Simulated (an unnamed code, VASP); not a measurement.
## NaZr3 in VASP and in the unnamed code

```
Na Zr
1.0
     4.52989    0.00000    0.00000
     0.00000    4.52989    0.00000
     0.00000    0.00000    4.52989
Na Zr
1 3
Direct
  0.00000 0.00000 0.00000
  0.00000 0.50000 0.50000
  0.50000 0.00000 0.50000
  0.50000 0.50000 0.00000
```

Alike in both runs: functional PBE; k mesh 4 × 4 × 4; occupations gaussian, width 0.1 eV; no spin polarisation.

The unnamed code relaxed the structure, and its values are those at the end. VASP's run is a single point on that final structure, the one shown.

|  | VASP | unnamed code |
| --- | --- | --- |
| version | VASP 6.6.1 | unnamed code |
| potentials or method | VASP PAW PBE potentials, release 64 (Na_pv, Zr_sv) | scalar-relativistic, plane waves, PAW |
| plane-wave cutoff (eV) | 500 | 420 |
| valence electrons in the cell | 43 | 45 |

|  | VASP | unnamed code | unnamed code less VASP |
| --- | --- | --- | --- |
| gap on the k mesh at the Fermi level (eV) | none | none | - |
| pressure (GPa) | 0.2 | 0.2 | -0.03 |

A gap of «none» marks a metal or a gap that the smearing closes. VASP's potentials hold 43 valence electrons a cell and the unnamed code's 45, so a difference there can come from the potentials and not from the codes.

Cost of the runs:

|  | VASP | unnamed code |
| --- | --- | --- |
| wall time | not given | 8.8 s |
| run on | 1 core | 1 thread |
| processor | Intel Xeon 8259CL | Arm Neoverse V1 |
| launch command | `mpirun -np 1 vasp_std > vasp.out` | `dft run input.yaml --threads 1 --pin off --max-ram 2560MiB --backend cpu --events-out ev --progress --plain --runs-dir out` |

Each run was timed once on a host shared with other jobs, which can slow it. The unnamed code's time covers its whole relaxation, of 6 steps. The unnamed code was a development build. These times show the scale of the cost.
